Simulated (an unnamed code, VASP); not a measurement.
# Two plane-wave programs on VN2

Contents of INCAR:

```
  PREC = Accurate
  ENCUT = 600
  EDIFF = 1E-6
  ISMEAR = 0
  SIGMA = 0.05
  LREAL = F
  LASPH = T
  NELM = 120
  ALGO = Normal
  ISIF = 2
  LWAVE = F
  LCHARG = T
  GGA = PE
  LELF = T
  LVHAR = T
  NBANDS = 32
  GGA_COMPAT = F
```

The input KPOINTS:

```
regular mesh
0
Gamma
  6 6 6
```

Contents of POSCAR:

```
VN2
1.0
   -2.1507500000      2.1507500000      2.4913500000
    2.1507500000     -2.1507500000      2.4913500000
    2.1507500000      2.1507500000     -2.4913500000
V N
2 4
Direct
    0.2500000000      0.2500000000      0.0000000000
    0.7500000000      0.7500000000      0.0000000000
    0.1151000000      0.6151000000      0.7302000000
    0.6151000000      0.8849000000      0.5000000000
    0.8849000000      0.3849000000      0.2698000000
    0.3849000000      0.1151000000      0.5000000000
```

Input for the unnamed code:

```yaml
crystal:
  lattice:
    - [-2.15075, 2.15075, 2.49135]
    - [2.15075, -2.15075, 2.49135]
    - [2.15075, 2.15075, -2.49135]
  atoms:
    - { symbol: V, position: [0.25, 0.25, 0.0] }
    - { symbol: V, position: [0.75, 0.75, 0.0] }
    - { symbol: "N", position: [0.1151, 0.6151, 0.7302] }
    - { symbol: "N", position: [0.6151, 0.8849, 0.5] }
    - { symbol: "N", position: [0.8849, 0.3849, 0.2698] }
    - { symbol: "N", position: [0.3849, 0.1151, 0.5] }
basis:
  ecutwfc: 420
kpoints:
  mp_grid: { grid: [6, 6, 6] }
hamiltonian:
  xc: pbe
scf:
  occupations: { method: gaussian, width: 0.05 }
output:
  forces: true
  stress: true
  eigenvalues: true
```

Alike in both runs: task single point; functional PBE; k mesh 6 × 6 × 6; occupations gaussian, width 0.05 eV; no spin polarisation.

|  | VASP | unnamed code |
| --- | --- | --- |
| version | VASP 6.6.1 | unnamed code |
| potentials or method | VASP PAW PBE potentials, release 64 (V_sv, N) | scalar-relativistic, plane waves, PAW |
| plane-wave cutoff (eV) | 600 | 420 |
| valence electrons in the cell | 46 | 46 |

```tsv
	VASP	unnamed code	unnamed code less VASP
gap on the k mesh at the Fermi level (eV)	none	none	-
pressure (GPa)	-0.6	-1.0	-0.42
traceless stress, the component that is largest in VASP (GPa)	0.94	1.02	+0.080
rms of the force components (eV/Å)	0.191	0.212	+0.0219
```

Atom by atom the forces differ by 0.022 eV/Å (rms over components). A gap of «none» marks a metal or a gap that the smearing closes.

Time and hardware:

- unnamed code: 6.8 s of wall time on 1 thread of an AMD EPYC (Zen 3), started by `dft run input.yaml --threads 1 --pin off --max-ram 2560MiB --backend cpu --events-out ev --progress --plain --runs-dir out`.

Each time is that of a single run on a host shared with other jobs, which can slow it. A time includes anything else that the run computed. The unnamed code was a development build.
